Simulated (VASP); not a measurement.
Here is a VASP 6.6.1 calculation.

File INCAR:

```
SYSTEM = Al4Pt
PREC = Accurate
ENCUT = 600
EDIFF = 1E-6
ISMEAR = 0
SIGMA = 0.1
LREAL = .FALSE.
LASPH = .TRUE.
NELM = 80
ALGO = Normal
ISIF = 3
LWAVE = .FALSE.
LCHARG = .FALSE.
GGA = PE
IBRION = 2
NSW = 90
EDIFFG = -0.04
```

File KPOINTS:

```
regular mesh
0
G
  6 6 4
  0 0 0
```

File POSCAR:

```
Al4Pt
1.0
    4.2134689100      0.0000000000      0.0000000000
   -2.1067344500      3.6489711100      0.0000000000
    0.0000000000      0.0000000000      4.9151392300
Al Pt
4 1
Direct
    0.3333333300      0.6666666700      0.2640011200
    0.3333333300      0.6666666700      0.7359988800
    0.6666666700      0.3333333300      0.0000000000
    0.0000000000      0.0000000000      0.5000000000
    0.6666666700      0.3333333300      0.5000000000
```

Potentials or basis: VASP PAW PBE potentials, release 64 (Al, Pt).

Run with:

```sh
$ cat potpaw_PBE.64/Al/POTCAR potpaw_PBE.64/Pt/POTCAR > POTCAR
$ mpirun -np 1 vasp_std > vasp.out
```

Question: Predict the space group after relaxing (to 0.1 Å).

Answer: P-6m2 (No. 187).

Question: Predict the relaxed cell.

Answer: a = 4.309 Å, b = 4.309 Å, c = 5.393 Å, α = 90.00°, β = 90.00°, γ = 120.00°.

Question: What does it give for the band gap on the k mesh?

Answer: Zero (bands 11 and 12 overlap by 1.47 eV).

The path:
```tsv
step	energy change (eV)	largest force (eV/Å)	pressure (GPa)	volume (Å³)
1	0.0000	3.1709	20.85	75.57
2	-0.4481	0.5933	-9.82	99.18
3	-0.9035	0.3880	-1.30	87.67
4	-0.9039	0.4188	-1.01	87.42
5	-0.9038	0.4495	-0.73	87.17
6	-0.9245	0.2227	0.22	86.24
7	-0.9328	0.0069	1.27	85.31
8	-0.9488	0.0732	1.01	85.54
9	-0.9687	0.3948	0.62	86.19
10	-0.9705	0.2990	0.68	86.02
11	-0.9706	0.3231	0.65	86.06
12	-0.9777	0.1587	0.04	86.61
13	-0.9789	0.0755	-0.26	86.92
14	-0.9789	0.0669	-0.26	86.95
15	-0.9793	0.0271	-0.01	86.73
```

Caveat: spin-orbit coupling is left out, which moves the levels of the heavy elements.

The PBE cell relaxation behind this (5 atoms in its input) took 4.9 min on one MPI rank of Intel Xeon Platinum 8375C (Ice Lake). The host was shared, so the time is rough.
